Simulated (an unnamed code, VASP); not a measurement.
## Ir: VASP beside the unnamed code

The input INCAR:

```
PREC     = Accurate       # precision mode
ENCUT    = 400            # plane-wave cutoff, eV
EDIFF    = 1E-6           # SCF threshold, eV
ISMEAR   = -1             # smearing method
SIGMA    = 0.1            # smearing width, eV
LREAL    = F              # projectors in reciprocal space
LASPH    = T              # aspherical terms in the spheres
NELM     = 200            # most SCF steps
ALGO     = Normal         # electronic algorithm
ISIF     = 2              # what is computed and relaxed
LWAVE    = F              # write WAVECAR
LCHARG   = F              # write CHGCAR
ISPIN    = 2              # spin polarisation
MAGMOM   = 3.5            # initial moments
LORBIT   = 11             # projections on sites
LMAXMIX  = 4              # l up to which the mixer works
GGA      = PE             # functional
NBANDS   = 14             # bands
GGA_COMPAT= F
```

KPOINTS

```
regular mesh
0
Gamma
  1 1 1
```

POSCAR

```
Ir
1.0
    9.0000000000      0.0000000000      0.0000000000
    0.0000000000      9.1000000000      0.0000000000
    0.0000000000      0.0000000000      9.2000000000
Ir
1
Direct
    0.5000000000      0.5000000000      0.5000000000
```

Input for the unnamed code:

```yaml
crystal:
  lattice:
    - [9.0, 0, 0]
    - [0, 9.1, 0]
    - [0, 0, 9.2]
  atoms:
    - { symbol: Ir, position: [0.5, 0.5, 0.5], spin: 3.5 }
kpoints:
  mp_grid: { grid: [1, 1, 1], shift: [0, 0, 0] }
hamiltonian:
  xc: pbe
  pseudopotentials: { kind: paw }
magnetization:
  spin_polarized: true
scf:
  occupations: { method: fermi_dirac, width: 0.1 }
  lower_state_search: standard
  max_iter: 600
```

Alike in both runs: task single point; functional PBE; k mesh 1 × 1 × 1; occupations fermi-dirac, width 0.1 eV; collinear spin.

|  | VASP | unnamed code |
| --- | --- | --- |
| version | VASP 6.6.1 | unnamed-code development build ahead of 0.2.0 |
| potentials or method | VASP PAW PBE potentials, release 64 (Ir) | PAW (an earlier, plane waves, scalar-relativistic |
| plane-wave cutoff (eV) | 400 | 620 |

```tsv
	VASP	unnamed code	unnamed code less VASP
net moment per atom (μB)	3.00	3.00	0.000
size of the moment on the site where the two differ most (μB)	2.53	3.00	+0.470
```

Site moments also hang on the region over which each program counts them. The unnamed code's warnings: reached outside group.

Spin-orbit coupling is off throughout.
